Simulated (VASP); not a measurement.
# Mg2Ge (Fm-3m) in VASP: elastic constants with LDA

Aim: the elastic constants of Mg2Ge with LDA.

All numbers are computed with VASP 6.6.1; they aren't measurements. Logs are shortened: lines on timing, memory, paths and dates and some standing lists are left out, and cuts for length are marked.

## 1. The cell of the first run

Symmetry: Fm-3m, No. 225, cubic system. The conventional cell has a = 6.010 Å, b = 6.010 Å, c = 6.010 Å, α = 90.00°, β = 90.00°, γ = 90.00°. Mg (site symmetry -43m) has 4 Ge at 2.60 Å and 6 Mg at 3.01 Å within 3.4 Å. Within 3.4 Å of Ge (site symmetry m-3m) lie 8 Mg at 2.60 Å.

## 2. Elastic constants, LDA

Input file INCAR:

```
SYSTEM = Mg2Ge
PREC = Accurate
ENCUT = 600
EDIFF = 1E-8
ISMEAR = -1
SIGMA = 0.1
LREAL = .FALSE.
LASPH = .TRUE.
NELM = 120
ALGO = Normal
ISIF = 3
LWAVE = .FALSE.
LCHARG = .TRUE.
IBRION = 6
NFREE = 2
POTIM = 0.015
NSW = 1
GGA_COMPAT = .FALSE.
```

Input file KPOINTS:

```
Automatic mesh
0
G
  12 12 12
  0 0 0
```

Input file POSCAR:

```
Mg2Ge
1.0
    0.0000000000      3.0050142199      3.0050142199
    3.0050142199      0.0000000000      3.0050142199
    3.0050142199      3.0050142199      0.0000000000
Mg Ge
2 1
Direct
    0.2500000000      0.2500000000      0.2500000000
    0.7500000000      0.7500000000      0.7500000000
    0.0000000000      0.0000000000      0.0000000000
```

Potentials or basis: VASP PAW LDA potentials, release 64 (Mg, Ge_d).

Launch:

```bash
$ cat potpaw_LDA.64/Mg/POTCAR potpaw_LDA.64/Ge_d/POTCAR > POTCAR
$ mpirun -np 1 vasp_std > vasp.out
```

OUTCAR:

```text
SYSTEM = Mg2Ge
   PREC = Accurate
   ENCUT = 600
   EDIFF = 1E-8
   ISMEAR = -1
   LREAL = .FALSE.
   LASPH = .TRUE.
   NELM = 120
   ISIF = 3
   IBRION = 6
   NFREE = 2
   POTIM = 0.015
   NSW = 1

 ion  position               nearest neighbor table
   1  0.250  0.250  0.250-   3 2.60   3 2.60   3 2.60   3 2.60   2 3.01   2 3.01   2 3.01   2 3.01
                             2 3.01   2 3.01
   2  0.750  0.750  0.750-   3 2.60   3 2.60   3 2.60   3 2.60   1 3.01   1 3.01   1 3.01   1 3.01
                             1 3.01   1 3.01
   3  0.000  0.000  0.000-   1 2.60   2 2.60   2 2.60   2 2.60   2 2.60   1 2.60   1 2.60   1 2.60

  LATTYP: Found a face centered cubic cell.
 ALAT       =     6.0100284398

  Lattice vectors:

 A1 = (   0.0000000000,   3.0050142199,   3.0050142199)
 A2 = (   3.0050142199,   0.0000000000,   3.0050142199)
 A3 = (   3.0050142199,   3.0050142199,   0.0000000000)

Analysis of symmetry for initial positions (statically):
=====================================================================
 Subroutine PRICEL returns:
 Original cell was already a primitive cell.

 Routine SETGRP: Setting up the symmetry group for a
 face centered cubic supercell.

 Subroutine GETGRP returns: Found 48 space group operations
 (whereof 48 operations were pure point group operations)
 out of a pool of 48 trial point group operations.

The static configuration has the point symmetry O_h .

Analysis of symmetry for dynamics (positions and initial velocities):
=====================================================================
 Subroutine PRICEL returns:
 Original cell was already a primitive cell.

 Routine SETGRP: Setting up the symmetry group for a
 face centered cubic supercell.

 Subroutine GETGRP returns: Found 48 space group operations
 (whereof 48 operations were pure point group operations)
 out of a pool of 48 trial point group operations.

The dynamic configuration has the point symmetry O_h .

 Subroutine INISYM returns: Found 48 space group operations
 (whereof 48 operations are pure point group operations),
 and found     1 'primitive' translations

----------------------------------------------------------------------------------------

                                     Primitive cell

  volume of cell :      54.2712

  direct lattice vectors                    reciprocal lattice vectors
     0.000000000  3.005014220  3.005014220    -0.166388564  0.166388564  0.166388564
     3.005014220  0.000000000  3.005014220     0.166388564 -0.166388564  0.166388564
     3.005014220  3.005014220  0.000000000     0.166388564  0.166388564 -0.166388564

  length of vectors
     4.249731865  4.249731865  4.249731865     0.288193446  0.288193446  0.288193446

  position of ions in fractional coordinates (direct lattice)
     0.250000000  0.250000000  0.250000000
     0.750000000  0.750000000  0.750000000
     0.000000000  0.000000000  0.000000000

  ion indices of the primitive-cell ions
   primitive index   ion index
                 1           1
                 2           2
                 3           3

----------------------------------------------------------------------------------------

 KPOINTS: Automatic mesh

Automatic generation of k-mesh.
 Grid dimensions read from file:
 generate k-points for:   12   12   12

 Generating k-lattice:

  Cartesian coordinates                     Fractional coordinates (reciprocal lattice)
    -0.013865714  0.013865714  0.013865714     0.083333333  0.000000000  0.000000000
     0.013865714 -0.013865714  0.013865714     0.000000000  0.083333333  0.000000000
     0.013865714  0.013865714 -0.013865714     0.000000000  0.000000000  0.083333333

  Length of vectors
     0.024016121  0.024016121  0.024016121

  Shift w.r.t. Gamma in fractional coordinates (k-lattice)
     0.000000000  0.000000000  0.000000000

 Subroutine IBZKPT returns following result:
[... 107 lines left out ...]
  in kB       95.9417242     95.9417242     95.9417242      0.0000000      0.0000000     -0.0000000
  external PRESSURE =      95.9417242 kB  Pullay stress =       0.0000000 kB
[... 92 lines left out ...]
  FREE ENERGIE OF THE ION-ELECTRON SYSTEM (eV)
  ---------------------------------------------------
  free  energy   TOTEN  =        -9.6415704550 eV

  energy  without entropy=       -9.6355237670  energy(sigma->0) =       -9.63854711

 E-fermi :   4.4938     XC(G=0):  -9.9747

 val. band max:        4.4190423450   @ k =   0.5000   0.5000   0.0000
 cond. band min:       4.5650369247   @ k =   0.4167   0.0000   0.4167
 fundamental gap:      0.1459945797
 Fermi energy:         4.4937527007

 k-point     1 :       0.0000    0.0000    0.0000
  band No.  band energies     occupation
      1     -19.3828      2.00000
      2     -19.3828      2.00000
      3     -19.3800      2.00000
      4     -19.3558      2.00000
      5     -19.3525      2.00000
      6      -6.1351      2.00000
      7       4.3454      1.63021
      8       4.4185      1.35953
      9       4.4185      1.35953
     10       6.3040      0.00000
     11       7.5559      0.00000
     12       7.5559      0.00000
     13       7.6407      0.00000
[... 356 lines left out ...]
      2     -19.3804      2.00000
      3     -19.3787      2.00000
      4     -19.3555      2.00000
      5     -19.3520      2.00000
      6      -4.4620      2.00000
      7      -0.7088      2.00000
      8       1.9641      2.00000
      9       3.3274      1.99998
     10       6.3450      0.00000
     11       7.9734      0.00000
     12       8.3061      0.00000
     13      10.7619      0.00000

 [... further k-points ...]

[... ionic steps 4 to 14 ...]

--------------------------------------- Ionic step       15  -------------------------------------------

 number of electron      17.9999995 magnetization

------------------------ aborting loop because EDIFF is reached ----------------------------------------
[... 69 lines left out ...]
--------------------------------------- Ionic step       17  -------------------------------------------

 number of electron      17.9999998 magnetization

 Free energy of the ion-electron system (eV)
  ---------------------------------------------------
  ext. energy  EPLUGINS =         0.00000000
  ---------------------------------------------------
  free energy    TOTEN  =        -9.69598020 eV

  energy without entropy =       -9.69011986  energy(sigma->0) =       -9.69305003

 E-fermi :   4.5918     XC(G=0): -10.0353

 val. band max:        4.4976455415   @ k =   0.0000   0.0000   0.0000
 cond. band min:       4.6695002443   @ k =   0.4167   0.4167   0.0000
 fundamental gap:      0.1718547028
 Fermi energy:         4.5917611531

 k-point     1 :       0.0000    0.0000    0.0000
  band No.  band energies     occupation
      1     -19.2774      2.00000
      2     -19.2774      2.00000
      3     -19.2774      2.00000
      4     -19.2486      2.00000
      5     -19.2486      2.00000
      6      -6.1045      2.00000
      7       4.4973      1.44010
      8       4.4973      1.44010
      9       4.4976      1.43867
     10       6.5035      0.00000
     11       7.7258      0.00000
     12       7.7260      0.00000
     13       7.7260      0.00000
[... 398 lines left out ...]
  FREE ENERGIE OF THE ION-ELECTRON SYSTEM (eV)
  ---------------------------------------------------
  free  energy   TOTEN  =        -9.6959801996 eV

  energy  without entropy=       -9.6901198572  energy(sigma->0) =       -9.69305003

 INTERNAL STRAIN TENSORS FROM STRAINED CELLS
 ============================================

 INTERNAL STRAIN TENSOR FOR ION    1 for displacements in x,y,z  (eV/Angst):
          X           Y           Z          XY          YZ          ZX
  --------------------------------------------------------------------------------
  x     0.00000     0.00000    -0.00000    -0.00000    -4.39266    -0.00000
  y     0.00000     0.00000    -0.00000     0.00000     0.00000    -4.39294
  z     0.00000     0.00000    -0.00000    -4.39279    -0.00000    -0.00000

 INTERNAL STRAIN TENSORS FROM DISPLACED ATOMS
 ============================================

 INTERNAL STRAIN TENSOR FOR ION    1 for displacements in x,y,z  (eV/Angst):
          X           Y           Z          XY          YZ          ZX
  --------------------------------------------------------------------------------
  x     0.00000     0.00000     0.00000     0.00000    -4.41175     0.00000
  y    -0.00000    -0.00000    -0.00000     0.00000     0.00000    -4.41175
  z     0.00000     0.00000    -0.00000    -4.41175     0.00000     0.00000

 INTERNAL STRAIN TENSOR FOR ION    3 for displacements in x,y,z  (eV/Angst):
          X           Y           Z          XY          YZ          ZX
  --------------------------------------------------------------------------------
  x     0.00000     0.00000     0.00000     0.00000     0.00000     0.00000
  y     0.00000     0.00000     0.00000     0.00000     0.00000     0.00000
  z     0.00000     0.00000     0.00000     0.00000     0.00000     0.00000

 Eigenvectors and eigenvalues of the dynamical matrix
 ----------------------------------------------------

   1 f  =    9.278051 THz    58.295714 2PiTHz  309.482469 cm-1    38.370919 meV
             X         Y         Z           dx          dy          dz
      1.502507  1.502507  1.502507     0.705814   -0.042744   -0.000000
      4.507521  4.507521  4.507521    -0.705814    0.042744    0.000000
      0.000000  0.000000  0.000000    -0.000000    0.000000    0.000000
[... 43 lines left out ...]
   9 f/i=    0.004398 THz     0.027633 2PiTHz    0.146700 cm-1     0.018188 meV
             X         Y         Z           dx          dy          dz
      1.502507  1.502507  1.502507    -0.032533   -0.424621    0.137416
      4.507521  4.507521  4.507521    -0.032533   -0.424621    0.137416
      0.000000  0.000000  0.000000    -0.056291   -0.734716    0.237768

--------------------------------------------------------------------------------------------------------

 ELASTIC MODULI CONTR FROM IONIC RELAXATION (kBar)
 Direction    XX          YY          ZZ          XY          YZ          ZX
 --------------------------------------------------------------------------------
 XX          -0.0000     -0.0000     -0.0000      0.0000      0.0000     -0.0000
 YY          -0.0000     -0.0000     -0.0000      0.0000      0.0000     -0.0000
 ZZ          -0.0000     -0.0000     -0.0000     -0.0000      0.0000     -0.0000
 XY           0.0000      0.0000     -0.0000   -134.2407     -0.0000      0.0000
 YZ           0.0000      0.0000      0.0000     -0.0000   -134.2407     -0.0000
 ZX          -0.0000     -0.0000     -0.0000      0.0000     -0.0000   -134.2407
 --------------------------------------------------------------------------------

 TOTAL ELASTIC MODULI (kBar)
 Direction    XX          YY          ZZ          XY          YZ          ZX
 --------------------------------------------------------------------------------
 XX        1592.2330    477.3751    477.3751     -0.0000      0.0000     -0.0000
 YY         477.3751   1592.2330    477.3751     -0.0000     -0.0000      0.0000
 ZZ         477.3751    477.3751   1592.2330      0.0000     -0.0000      0.0000
 XY          -0.0000     -0.0000      0.0000    606.3443     -0.0000      0.0000
 YZ           0.0000     -0.0000     -0.0000     -0.0000    606.3443     -0.0000
 ZX          -0.0000      0.0000      0.0000      0.0000     -0.0000    606.3443
 --------------------------------------------------------------------------------
```

It took 70 min on 1 thread of Oxide Virtual Turin-like, shared host; peak memory 0.75 GiB.

What came out:

| Quantity | Value |
| --- | --- |
| Elastic constants C11, C12, C44 | 169, 57, 61 GPa |
| Voigt bulk modulus | 94 GPa |
| Highest phonon frequency at Γ | 309 cm⁻¹ |

Phonon frequencies in cm⁻¹ (negative: imaginary):
| q point | frequencies |
| --- | --- |
| (0.000, 0.000, 0.000) | 0 0 0 278 278 278 309 309 309 |

Elastic tensor in Voigt notation (GPa, in the Cartesian axes of the cell as first typed):
```
169  57  57   0   0   0
 57 169  57   0   0   0
 57  57 169   0   0   0
  0   0   0  61   0   0
  0   0   0   0  61   0
  0   0   0   0   0  61
```

Clamped-ion elastic tensor (GPa):
```
169  57  57   0   0   0
 57 169  57   0   0   0
 57  57 169   0   0   0
  0   0   0  74   0   0
  0   0   0   0  74   0
  0   0   0   0   0  74
```

On the elastic constants: the cell is under a pressure of 9.6 GPa, the mean of the first three numbers on OUTCAR's first "in kB" line. With IBRION = 6, VASP's tables follow a convention in which the nine constants of the upper-left block (C11, C12, …, C33) lack the cell's pressure, while stability, moduli and sound speeds follow from the slopes of stress against strain, which include it. So 9.6 GPa was added to those nine, and the others, such as C44, are unchanged. That makes C11 169 GPa in place of 159, and the Voigt bulk modulus 94 GPa in place of 85. The table in the OUTCAR excerpt is as VASP printed it.

Caveat: the cell is under stress, which shifts elastic constants.
